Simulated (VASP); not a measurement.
# TiO2 (I4_1/amd) in VASP: single point with LDA

Aim: the single point of TiO2 with LDA.

Program: VASP 6.6.1. These are calculated values, not measurements. Logs are shortened: lines on timing, memory, paths and dates and some standing lists are left out, and cuts for length are marked.

## 1. The cell of the first run

It takes space group I4_1/amd (No. 141, tetragonal). Conventional cell: a = 3.784 Å, b = 3.784 Å, c = 9.515 Å, α = 90.00°, β = 90.00°, γ = 90.00°. Within 2.6 Å of Ti (site symmetry -4m2) lie 6 O at 1.93 to 1.98 Å. O (site symmetry 2mm) has 3 Ti at 1.93 to 1.98 Å and 2 O at 2.47 Å within 2.6 Å. O (site symmetry 2mm) has 3 Ti at 1.93 to 1.98 Å and 2 O at 2.47 Å within 2.6 Å.

## 2. Single point, LDA

Contents of INCAR:

```
PREC = Accurate
ENCUT = 600
EDIFF = 1E-6
ISMEAR = -1
SIGMA = 0.02
LREAL = False
LASPH = True
NELM = 120
ALGO = Normal
ISIF = 2
LWAVE = False
LCHARG = True
GGA = CA
LELF = True
LVHAR = True
NBANDS = 60
GGA_COMPAT = False
```

Contents of KPOINTS:

```
regular mesh
0
Gamma
  4 4 4
```

Contents of POSCAR:

```
TiO2
1.0
   -3.7842000000      3.7842000000      9.5146000000
    1.8921000000     -1.8921000000      4.7573000000
    1.8921000000      1.8921000000     -4.7573000000
Ti O
4 8
Direct
    0.0000000000      0.0000000000      0.0000000000
    0.3750000000      0.2500000000      0.5000000000
    0.5000000000      0.0000000000      0.0000000000
    0.8750000000      0.2500000000      0.5000000000
    0.1040500000      0.2081000000      0.0000000000
    0.4790500000      0.4581000000      0.5000000000
    0.2709500000      0.0419000000      0.5000000000
    0.3959500000      0.7919000000      0.0000000000
    0.6040500000      0.2081000000      0.0000000000
    0.9790500000      0.4581000000      0.5000000000
    0.7709500000      0.0419000000      0.5000000000
    0.8959500000      0.7919000000      0.0000000000
```

Potentials or basis: VASP PAW LDA potentials, release 64 (Ti_sv, O).

Command:

```
$ cat potpaw_LDA.64/Ti_sv/POTCAR potpaw_LDA.64/O/POTCAR > POTCAR
$ mpirun -np 1 vasp_std > vasp.out
```

OUTCAR:

```text
PREC = Accurate
   ENCUT = 600
   EDIFF = 1E-6
   ISMEAR = -1
   LREAL = False
   LASPH = True
   NELM = 120
   ISIF = 2
   GGA = CA

 ion  position               nearest neighbor table
   1  0.000  0.000  0.000-   7 1.93  10 1.93  11 1.93  10 1.93   5 1.98  12 1.98
   2  0.375  0.250  0.500-   8 1.93   9 1.93   5 1.93   8 1.93   7 1.98   6 1.98
   3  0.500  0.000  0.000-   6 1.93  11 1.93   7 1.93   6 1.93   9 1.98   8 1.98
   4  0.875  0.250  0.500-  12 1.93   5 1.93   9 1.93  12 1.93  10 1.98  11 1.98
   5  0.104  0.208  0.000-   2 1.93   4 1.93   1 1.98
   6  0.479  0.458  0.500-   3 1.93   3 1.93   2 1.98
   7  0.271  0.042  0.500-   3 1.93   1 1.93   2 1.98
   8  0.396  0.792  0.000-   2 1.93   2 1.93   3 1.98
   9  0.604  0.208  0.000-   4 1.93   2 1.93   3 1.98
  10  0.979  0.458  0.500-   1 1.93   1 1.93   4 1.98
  11  0.771  0.042  0.500-   1 1.93   3 1.93   4 1.98
  12  0.896  0.792  0.000-   4 1.93   4 1.93   1 1.98

  LATTYP: Found a base centered monoclinic cell.
 ALAT       =    10.2395206333
 B/A-ratio  =     0.3695680819
 C/A-ratio  =     0.7391361638
 COS(beta)  =    -0.3695680819

  Lattice vectors:

 A1 = (  -1.8921000000,  -1.8921000000,   4.7573000000)
 A2 = (   1.8921000000,  -1.8921000000,   4.7573000000)
 A3 = (   0.0000000000,   7.5684000000,   0.0000000000)

Analysis of symmetry for initial positions (statically):
=====================================================================
 Subroutine PRICEL returns following result:

  LATTYP: Found a body centered tetragonal cell.
 ALAT       =     3.7842000000
 C/A-ratio  =     2.5142962846

  Lattice vectors:

 A1 = (  -1.8921000000,   1.8921000000,   4.7573000000)
 A2 = (   1.8921000000,  -1.8921000000,   4.7573000000)
 A3 = (   1.8921000000,   1.8921000000,  -4.7573000000)

   2 primitive cells build up your supercell.

 Routine SETGRP: Setting up the symmetry group for a
 base centered monoclinic supercell.

 Subroutine GETGRP returns: Found  4 space group operations
 (whereof  2 operations were pure point group operations)
 out of a pool of  4 trial point group operations.

The static configuration has the point symmetry C_1h.
 The point group associated with its full space group is C_2h.

Analysis of symmetry for dynamics (positions and initial velocities):
=====================================================================
 Subroutine PRICEL returns following result:

  LATTYP: Found a body centered tetragonal cell.
 ALAT       =     3.7842000000
 C/A-ratio  =     2.5142962846

  Lattice vectors:

 A1 = (  -1.8921000000,   1.8921000000,   4.7573000000)
 A2 = (   1.8921000000,  -1.8921000000,   4.7573000000)
 A3 = (   1.8921000000,   1.8921000000,  -4.7573000000)

   2 primitive cells build up your supercell.

 Routine SETGRP: Setting up the symmetry group for a
 base centered monoclinic supercell.

 Subroutine GETGRP returns: Found  4 space group operations
 (whereof  2 operations were pure point group operations)
 out of a pool of  4 trial point group operations.

The dynamic configuration has the point symmetry C_1h.
 The point group associated with its full space group is C_2h.

 Subroutine INISYM returns: Found  4 space group operations
 (whereof  2 operations are pure point group operations),
 and found     2 'primitive' translations

----------------------------------------------------------------------------------------

                                     Primitive cell

  volume of cell :      68.1253

  direct lattice vectors                    reciprocal lattice vectors
    -1.892100000  1.892100000  4.757300000     0.000000000  0.264256646  0.105101633
     1.892100000 -1.892100000  4.757300000     0.264256646  0.000000000  0.105101633
     1.892100000  1.892100000 -4.757300000     0.264256646  0.264256646  0.000000000

  length of vectors
     5.458203744  5.458203744  5.458203744     0.284390450  0.284390450  0.373715333

  position of ions in fractional coordinates (direct lattice)
     0.000000000  0.000000000  0.000000000
     0.750000000  0.250000000  0.500000000
     0.208100000  0.208100000  0.000000000
     0.958100000  0.458100000  0.500000000
     0.541900000  0.041900000  0.500000000
     0.791900000  0.791900000  0.000000000

  ion indices of the primitive-cell ions
   primitive index   ion index
                 1           1
                 2           4
                 3           5
                 4          10
                 5          11
                 6          12

----------------------------------------------------------------------------------------

 KPOINTS: regular mesh

Automatic generation of k-mesh.
 Grid dimensions read from file:
 generate k-points for:    4    4    4

 Generating k-lattice:

  Cartesian coordinates                     Fractional coordinates (reciprocal lattice)
     0.000000000  0.033032081  0.013137704     0.250000000  0.000000000 -0.000000000
     0.066064162  0.000000000  0.026275408     0.000000000  0.250000000 -0.000000000
     0.066064162  0.066064162  0.000000000     0.000000000  0.000000000  0.250000000

  Length of vectors
     0.035548806  0.071097613  0.093428833

  Shift w.r.t. Gamma in fractional coordinates (k-lattice)
     0.000000000  0.000000000  0.000000000

 Subroutine IBZKPT returns following result:
 ===========================================

 Found     24 irreducible k-points:

 Following reciprocal coordinates:
            Coordinates               Weight
  0.000000  0.000000  0.000000      1.000000
  0.250000  0.000000  0.000000      2.000000
  0.500000  0.000000  0.000000      1.000000
  0.000000  0.250000  0.000000      4.000000
  0.250000  0.250000 -0.000000      4.000000
  0.500000  0.250000  0.000000      4.000000
[... 16 lines left out ...]
  0.250000  0.500000  0.500000      2.000000
  0.500000  0.500000  0.500000      1.000000
   k-points           NKPTS =     24   k-points in BZ     NKDIM =     24   number of bands    NBANDS=     60
   number of dos      NEDOS =    301   number of ions     NIONS =     12
   total plane-waves  NPLWV = 207360
   dimension x,y,z NGX =    90 NGY =   48 NGZ =   48
   dimension x,y,z NGXF=   180 NGYF=   96 NGZF=   96
   ions per type =               4   8
   NGX,Y,Z   is equivalent  to a cutoff of  13.71, 14.62, 14.62 a.u.
   NGXF,Y,Z  is equivalent  to a cutoff of  27.41, 29.24, 29.24 a.u.
 SYSTEM =  unknown system
   PREC   = accura    normal or accurate (medium, high low for compatibility)
   ISTART =      0    job   : 0-new  1-cont  2-samecut
   ICHARG =      2    charge: 1-file 2-atom 10-const
   ISPIN  =      1    spin polarized calculation?
   LNONCOLLINEAR =      F non collinear calculations
   LSORBIT =      F    spin-orbit coupling
   LASPH  =      T    aspherical Exc in radial PAW
   ENCUT  =  600.0 eV  44.10 Ry    6.64 a.u.  21.80 10.90 10.90*2*pi/ulx,y,z
   NELM   =    120;   NELMIN=  2; NELMDL= -5     # of ELM steps
   EDIFF  = 0.1E-05   stopping-criterion for ELM
   LREAL  =      F    real-space projection
   EDIFFG = 0.1E-04   stopping-criterion for IOM
   NSW    =      0    number of steps for IOM
   IBRION =     -1    ionic relax: 0-MD 1-quasi-New 2-CG
   NFREE  =      0    steps in history (QN), initial steepest desc. (CG)
   ISIF   =      2    stress and relaxation
   ISYM   =      2    0-nonsym 1-usesym 2-fastsym
   POTIM  = 0.5000    time-step for ionic-motion
   TEBEG  =    0.0;   TEEND  =   0.0 temperature during run
   PSTRESS=    0.0 pullay stress
   NELECT =      96.0000    total number of electrons
   NUPDOWN=      -1.0000    fix difference up-down
   EMIN   =  10.00;   EMAX   =-10.00  energy-range for DOS
   EFERMI =   0.00;   METHOD = LEGACY
   ISMEAR =    -1;   SIGMA  =   0.02  broadening in eV -4-tet -1-fermi 0-gaus
   EFERMI_NEDOS =   21; number of points for ismear=-14 and -15
   IALGO  =     38    algorithm
   IMIX   =      4    mixing-type and parameters
     AMIX     =   0.40;   BMIX     =  1.00
     AMIX_MAG =   1.60;   BMIX_MAG =  1.00
  volume/ion in A,a.u.               =      11.35        76.62
  Fermi-wavevector in a.u.,A,eV,Ry     =   1.456752  2.752862 28.873289  2.122127
  Thomas-Fermi vector in A             =   2.573634
   LORBIT       =      0    0 simple, 1 ext, 2 COOP (PROOUT), +10 PAW based schemes
   GGA     = CA    functional components
   LHFCALC =     F    Hartree Fock is set to
   AEXX    =    0.0000 exact exchange contribution
   IVDW    =     0    specifies the selected vdW correction
   LEPSILON=     F    determine dielectric tensor
   LRPA    =     F    only Hartree local field effects (RPA)
 non-spin polarized calculation
  energy-cutoff  :      600.00
  volume of cell :      136.25
 maximum number of plane-waves:      4567
 NGX is ok and might be reduce to    90

 number of electron      95.9999999 magnetization

 Free energy of the ion-electron system (eV)
  ---------------------------------------------------
  ext. energy  EPLUGINS =         0.00000000
  ---------------------------------------------------
  free energy    TOTEN  =      -117.63107369 eV

  energy without entropy =     -117.63107369  energy(sigma->0) =     -117.63107369

 E-fermi :   3.6654     XC(G=0): -11.3434

 val. band max:        3.0509119680   @ k =   0.0000   0.5000   0.0000
 cond. band min:       5.0858936868   @ k =   0.0000   0.0000   0.0000
 fundamental gap:      2.0349817187
 Fermi energy:         3.6653764754

 k-point     1 :       0.0000    0.0000    0.0000
  band No.  band energies     occupation
      1     -52.5734      2.00000
      2     -52.5546      2.00000
      3     -52.5221      2.00000
      4     -52.5081      2.00000
      5     -29.4555      2.00000
      6     -29.4231      2.00000
[... 1501 lines left out ...]
     59       7.4278      0.00000
     60       7.4278      0.00000

------------------------ aborting loop because EDIFF is reached ----------------------------------------

  FORCE on cell =-STRESS in cart. coord.  units (eV):
  Direction    XX          YY          ZZ          XY          YZ          ZX
  --------------------------------------------------------------------------------------
  -------------------------------------------------------------------------------------
  Total       -5.1904301     -5.1865114     -4.3701523      0.0000000     -0.0002406      0.0000000
  in kB      -61.0344773    -60.9883975    -51.3887980      0.0000000     -0.0028290      0.0000000
  external PRESSURE =     -57.8038909 kB  Pullay stress =       0.0000000 kB

 VOLUME and BASIS-vectors are now :
 -----------------------------------------------------------------------------
  energy-cutoff  :      600.00
  volume of cell :      136.25
      direct lattice vectors                 reciprocal lattice vectors
    -3.784200000  3.784200000  9.514600000     0.000000000  0.132128323  0.052550817
     1.892100000 -1.892100000  4.757300000     0.264256646  0.000000000  0.105101633
     1.892100000  1.892100000 -4.757300000     0.264256646  0.264256646  0.000000000

 POSITION                                       TOTAL-FORCE (eV/Angst)
 -----------------------------------------------------------------------------------
      0.00000      0.00000      0.00000        -0.000000      0.000044     -0.005710
      0.00000      1.89210      2.37865         0.000000     -0.000044      0.005710
     -1.89210      1.89210      4.75730         0.000000      0.000044     -0.005710
     -1.89210      3.78420      7.13595        -0.000000     -0.000044      0.005710
      0.00000      0.00000      1.97999         0.000000      0.000064     -0.089506
      0.00000      1.89210      4.35864         0.000000      0.000012     -0.082776
      0.00000      1.89210      0.39866        -0.000000     -0.000064      0.089506
      0.00000      0.00000      7.53461        -0.000000     -0.000012      0.082776
     -1.89210      1.89210      6.73729         0.000000      0.000064     -0.089506
     -1.89210      3.78420      9.11594         0.000000      0.000012     -0.082776
     -1.89210      3.78420      5.15596        -0.000000     -0.000064      0.089506
     -1.89210      1.89210     12.29191        -0.000000     -0.000012      0.082776
 -----------------------------------------------------------------------------------
    total drift:                               -0.000009     -0.000008      0.000003

  FREE ENERGIE OF THE ION-ELECTRON SYSTEM (eV)
  ---------------------------------------------------
  free  energy   TOTEN  =      -117.6310736871 eV

  energy  without entropy=     -117.6310736871  energy(sigma->0) =     -117.63107369
```

Wall time 6.6 min (1 thread of Intel Xeon Platinum 8375C at 2.90GHz (Ice Lake), shared host); peak memory 0.45 GiB.

What came out:

```
Free energy            : -117.6311 eV
Pressure               : -5.8 GPa
Largest force          : 0.090 eV/Å
Band gap on the k mesh : 2.04 eV
```

Forces in eV/Å, atoms in the order of the input:
```
Ti   0.000  0.000 -0.006
Ti   0.000  0.000  0.006
Ti   0.000  0.000 -0.006
Ti   0.000  0.000  0.006
O    0.000  0.000 -0.090
O    0.000  0.000 -0.083
O    0.000  0.000  0.090
O    0.000  0.000  0.083
O    0.000  0.000 -0.090
O    0.000  0.000 -0.083
O    0.000  0.000  0.090
O    0.000  0.000  0.083
```

Caveat: the k points lie up to 0.45 Å⁻¹ apart.
